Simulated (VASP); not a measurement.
# Zr (R-3m) in VASP: further runs

Zr is run at these levels: PBE; tasks: electric field gradients.

Program: VASP 6.6.1. These are calculated values, not measurements. Logs are shortened: lines on timing, memory, paths and dates and some standing lists are left out, and cuts for length are marked.

**1. The cell of the first run**

It takes space group R-3m (No. 166, trigonal). Conventional cell: a = 5.171 Å, b = 5.171 Å, c = 3.072 Å, α = 90.00°, β = 90.00°, γ = 120.00°. Zr (site symmetry -3m) has 14 Zr at 3.07 to 3.62 Å within 4.0 Å.

**2. Electric field gradients, PBE (equal xy, yz and zx shear strains of -2 %)**

File INCAR:

```
  PREC = Accurate
  ENCUT = 520
  EDIFF = 1E-8
  ISMEAR = -1
  SIGMA = 0.08
  LREAL = False
  LASPH = True
  NELM = 60
  ALGO = Normal
  ISIF = 2
  LWAVE = False
  LCHARG = False
  GGA = PE
  LEFG = True
  NBANDS = 12
```

File KPOINTS:

```
Automatic mesh
0
Gamma
  14 14 14
```

File POSCAR:

```
Zr
1.0
   -1.8462000000      1.8100000000      1.8100000000
    1.8100000000     -1.8462000000      1.8100000000
    1.8100000000      1.8100000000     -1.8462000000
Zr
1
Direct
    0.0000000000      0.0000000000      0.0000000000
```

Potentials or basis: VASP PAW PBE potentials, release 64 (Zr_sv).

Command:

```bash
cat potpaw_PBE.64/Zr_sv/POTCAR > POTCAR
mpirun -np 1 vasp_std > vasp.out
```

OUTCAR:

```text
PREC = Accurate
   ENCUT = 520
   EDIFF = 1E-8
   ISMEAR = -1
   LREAL = False
   LASPH = True
   NELM = 60
   ISIF = 2
   GGA = PE

 ion  position               nearest neighbor table
   1  0.000  0.000  0.000-

  LATTYP: Found a trigonal (rhomboedric) cell.
 ALAT       =     3.1560504495
 COS(alpha) =    -0.3420602552

  Lattice vectors:

 A1 = (  -1.8462000000,   1.8100000000,   1.8100000000)
 A2 = (   1.8100000000,  -1.8462000000,   1.8100000000)
 A3 = (   1.8100000000,   1.8100000000,  -1.8462000000)

Analysis of symmetry for initial positions (statically):
=====================================================================
 Subroutine PRICEL returns:
 Original cell was already a primitive cell.

 Routine SETGRP: Setting up the symmetry group for a
 trigonal (rhombohedral) supercell.

 Subroutine GETGRP returns: Found 12 space group operations
 (whereof 12 operations were pure point group operations)
 out of a pool of 12 trial point group operations.

The static configuration has the point symmetry D_3d.

Analysis of symmetry for dynamics (positions and initial velocities):
=====================================================================
 Subroutine PRICEL returns:
 Original cell was already a primitive cell.

 Routine SETGRP: Setting up the symmetry group for a
 trigonal (rhombohedral) supercell.

 Subroutine GETGRP returns: Found 12 space group operations
 (whereof 12 operations were pure point group operations)
 out of a pool of 12 trial point group operations.

The dynamic configuration has the point symmetry D_3d.

 Subroutine INISYM returns: Found 12 space group operations
 (whereof 12 operations are pure point group operations),
 and found     1 'primitive' translations

----------------------------------------------------------------------------------------

                                     Primitive cell

  volume of cell :      23.7118

  direct lattice vectors                    reciprocal lattice vectors
    -1.846200000  1.810000000  1.810000000     0.005581796  0.279089810  0.279089810
     1.810000000 -1.846200000  1.810000000     0.279089810  0.005581796  0.279089810
     1.810000000  1.810000000 -1.846200000     0.279089810  0.279089810  0.005581796

  length of vectors
     3.156050450  3.156050450  3.156050450     0.394732062  0.394732062  0.394732062

  position of ions in fractional coordinates (direct lattice)
     0.000000000  0.000000000  0.000000000

  ion indices of the primitive-cell ions
   primitive index   ion index
                 1           1

----------------------------------------------------------------------------------------

 KPOINTS: Automatic mesh

Automatic generation of k-mesh.
 Grid dimensions read from file:
 generate k-points for:   14   14   14

 Generating k-lattice:

  Cartesian coordinates                     Fractional coordinates (reciprocal lattice)
     0.000398700  0.019934986  0.019934986     0.071428571  0.000000000  0.000000000
     0.019934986  0.000398700  0.019934986     0.000000000  0.071428571  0.000000000
     0.019934986  0.019934986  0.000398700     0.000000000  0.000000000  0.071428571

  Length of vectors
     0.028195147  0.028195147  0.028195147

  Shift w.r.t. Gamma in fractional coordinates (k-lattice)
     0.000000000  0.000000000  0.000000000

 Subroutine IBZKPT returns following result:
 ===========================================

 Found    288 irreducible k-points:

 Following reciprocal coordinates:
            Coordinates               Weight
  0.000000  0.000000  0.000000      1.000000
  0.071429  0.000000  0.000000      6.000000
  0.142857  0.000000  0.000000      6.000000
  0.214286  0.000000  0.000000      6.000000
  0.285714  0.000000  0.000000      6.000000
  0.357143 -0.000000 -0.000000      6.000000
[... 16 lines left out ...]
  0.214286  0.142857  0.000000     12.000000
  0.285714  0.142857  0.000000     12.000000
 [... further k-points ...]
   k-points           NKPTS =    288   k-points in BZ     NKDIM =    288   number of bands    NBANDS=     12
   number of dos      NEDOS =    301   number of ions     NIONS =      1
   total plane-waves  NPLWV =  13824
   dimension x,y,z NGX =    24 NGY =   24 NGZ =   24
   dimension x,y,z NGXF=    48 NGYF=   48 NGZF=   48
   ions per type =               1
   NGX,Y,Z   is equivalent  to a cutoff of  12.64, 12.64, 12.64 a.u.
   NGXF,Y,Z  is equivalent  to a cutoff of  25.28, 25.28, 25.28 a.u.
 SYSTEM =  unknown system
   PREC   = accura    normal or accurate (medium, high low for compatibility)
   ISTART =      0    job   : 0-new  1-cont  2-samecut
   ICHARG =      2    charge: 1-file 2-atom 10-const
   ISPIN  =      1    spin polarized calculation?
   LNONCOLLINEAR =      F non collinear calculations
   LSORBIT =      F    spin-orbit coupling
   LASPH  =      T    aspherical Exc in radial PAW
   ENCUT  =  520.0 eV  38.22 Ry    6.18 a.u.   5.87  5.87  5.87*2*pi/ulx,y,z
   NELM   =     60;   NELMIN=  2; NELMDL= -5     # of ELM steps
   EDIFF  = 0.1E-07   stopping-criterion for ELM
   LREAL  =      F    real-space projection
   EDIFFG = 0.1E-06   stopping-criterion for IOM
   NSW    =      0    number of steps for IOM
   IBRION =     -1    ionic relax: 0-MD 1-quasi-New 2-CG
   NFREE  =      0    steps in history (QN), initial steepest desc. (CG)
   ISIF   =      2    stress and relaxation
   ISYM   =      2    0-nonsym 1-usesym 2-fastsym
   POTIM  = 0.5000    time-step for ionic-motion
   TEBEG  =    0.0;   TEEND  =   0.0 temperature during run
   PSTRESS=    0.0 pullay stress
   NELECT =      12.0000    total number of electrons
   NUPDOWN=      -1.0000    fix difference up-down
   EMIN   =  10.00;   EMAX   =-10.00  energy-range for DOS
   EFERMI =   0.00;   METHOD = LEGACY
   ISMEAR =    -1;   SIGMA  =   0.08  broadening in eV -4-tet -1-fermi 0-gaus
   EFERMI_NEDOS =   21; number of points for ismear=-14 and -15
   IALGO  =     38    algorithm
   IMIX   =      4    mixing-type and parameters
     AMIX     =   0.40;   BMIX     =  1.00
     AMIX_MAG =   1.60;   BMIX_MAG =  1.00
  volume/ion in A,a.u.               =      23.71       160.02
  Fermi-wavevector in a.u.,A,eV,Ry     =   1.304609  2.465354 23.157182  1.702005
  Thomas-Fermi vector in A             =   2.435533
   LORBIT       =      0    0 simple, 1 ext, 2 COOP (PROOUT), +10 PAW based schemes
   GGA     = PE    functional components
[... 5 lines left out ...]
 non-spin polarized calculation
  energy-cutoff  :      520.00
  volume of cell :       23.71
 maximum number of plane-waves:       658
   NGX = 11   NGY = 11   NGZ = 11

 number of electron      12.0000000 magnetization

 Free energy of the ion-electron system (eV)
  ---------------------------------------------------
  ext. energy  EPLUGINS =         0.00000000
  ---------------------------------------------------
  free energy    TOTEN  =        -8.44503462 eV

  energy without entropy =       -8.40381771  energy(sigma->0) =       -8.42442617

 E-fermi :   8.5085     XC(G=0): -10.9933

 val. band max:        8.5059393106   @ k =   0.2857   0.2857   0.0714
 cond. band min:       8.5138081309   @ k =   0.5000   0.2857   0.2143
 fundamental gap:      0.0078688203
 Fermi energy:         8.5085383830

 k-point     1 :       0.0000    0.0000    0.0000
  band No.  band energies     occupation
      1     -40.0225      2.00000
      2     -17.5787      2.00000
      3     -17.5787      2.00000
      4     -17.5201      2.00000
      5       3.1751      2.00000
      6       9.3689      0.00004
      7       9.7362      0.00000
      8       9.7362      0.00000
      9      12.0657      0.00000
     10      12.0657      0.00000
     11      20.5633      0.00000
     12      20.9805      0.00000

 k-point     2 :       0.0714    0.0000    0.0000
  band No.  band energies     occupation
      1     -40.0152      2.00000
      2     -17.6073      2.00000
      3     -17.5787      2.00000
      4     -17.5580      2.00000
      5       3.3489      2.00000
      6       9.4591      0.00001
      7       9.6191      0.00000
      8       9.7996      0.00000
      9      11.8590      0.00000
     10      12.0521      0.00000
     11      20.7580      0.00000
     12      21.2688      0.00000
[... 301 lines left out ...]
 k-point    23 :       0.2143    0.1429    0.0000
  band No.  band energies     occupation
      1     -39.9157      2.00000
      2     -18.2052      2.00000
      3     -17.7575      2.00000
      4     -17.6246      2.00000
      5       5.7019      2.00000
      6       8.3613      1.72599
      7       8.6440      0.31075
      8      11.2952      0.00000
      9      12.4350      0.00000
     10      12.7139      0.00000
     11      20.5259      0.00000
     12      21.6830      0.00000

 k-point    24 :       0.2857    0.1429    0.0000
  band No.  band energies     occupation
      1     -39.8891      2.00000
      2     -18.3414      2.00000
      3     -17.8353      2.00000
      4     -17.6293      2.00000
      5       6.1728      2.00000
      6       8.1142      1.98564
      7       8.7079      0.15276
      8      11.5810      0.00000
      9      12.5369      0.00000
     10      13.9488      0.00000
     11      19.5040      0.00000
     12      20.5413      0.00000

 [... further k-points ...]
[... 5 lines left out ...]
  --------------------------------------------------------------------------------------
  -------------------------------------------------------------------------------------
  Total       -0.4428361     -0.4428361     -0.4428361      0.0765108      0.0765108      0.0765108
  in kB      -29.9218929    -29.9218929    -29.9218929      5.1697415      5.1697415      5.1697415
  external PRESSURE =     -29.9218929 kB  Pullay stress =       0.0000000 kB

 VOLUME and BASIS-vectors are now :
 -----------------------------------------------------------------------------
  energy-cutoff  :      520.00
  volume of cell :       23.71
      direct lattice vectors                 reciprocal lattice vectors
    -1.846200000  1.810000000  1.810000000     0.005581796  0.279089810  0.279089810
     1.810000000 -1.846200000  1.810000000     0.279089810  0.005581796  0.279089810
     1.810000000  1.810000000 -1.846200000     0.279089810  0.279089810  0.005581796

 POSITION                                       TOTAL-FORCE (eV/Angst)
 -----------------------------------------------------------------------------------
      0.00000      0.00000      0.00000         0.000000      0.000000     -0.000000
 -----------------------------------------------------------------------------------
    total drift:                                0.000000      0.000000     -0.000000

  FREE ENERGIE OF THE ION-ELECTRON SYSTEM (eV)
  ---------------------------------------------------
  free  energy   TOTEN  =        -8.4450346250 eV

  energy  without entropy=       -8.4038177096  energy(sigma->0) =       -8.42442617

 Electric field gradients (V/A^2)
---------------------------------------------------------------------
 ion       V_xx      V_yy      V_zz      V_xy      V_xz      V_yz
---------------------------------------------------------------------
   1      -0.000    -0.000    -0.000    12.457    12.457    12.457
---------------------------------------------------------------------

 Electric field gradients after diagonalization (V/A^2)
 (convention: |V_zz| > |V_xx| > |V_yy|)
----------------------------------------------------------------------
 ion       V_xx      V_yy      V_zz     asymmetry (V_yy - V_xx)/ V_zz
----------------------------------------------------------------------
   1     -12.457   -12.457    24.914       0.000
----------------------------------------------------------------------

           NMR quadrupolar parameters

 Cq : quadrupolar parameter    Cq=e*Q*V_zz/h
 eta: asymmetry parameters     (V_yy - V_xx)/ V_zz
 Q  : nuclear electric quadrupole moment in mb (millibarn)
----------------------------------------------------------------------
 ion       Cq(MHz)       eta       Q (mb)
----------------------------------------------------------------------
   1       0.060       0.000       1.000
----------------------------------------------------------------------
```

Wall time 75 s (1 thread of Intel Xeon Platinum 8175M at 2.50GHz (Skylake/Cascade Lake), shared host); peak memory 0.19 GiB.

What came out:

- Free energy: -8.4450 eV
- Pressure: -3.0 GPa
- Band gap on the k mesh: zero (bands 6 and 7 overlap by 1.59 eV)
- Largest electric field gradient by atom: Zr +24.9 V/Å²

Stress tensor (GPa, compression positive):
```
-2.99  0.52  0.52
 0.52 -2.99  0.52
 0.52  0.52 -2.99
```

Electric field gradients, principal values (V/Å²):
```
atom    least   middle  greatest (by size)
1 Zr  -12.457  -12.457              24.914
```

Caveat: the cell differs from its parent crystal (equal xy, yz and zx shear strains of -2 %); without QUAD_EFG the Cq values of the log hold for a quadrupole moment of 1 mb, not for the nuclei.

(Part 1 of 2 ends here.)
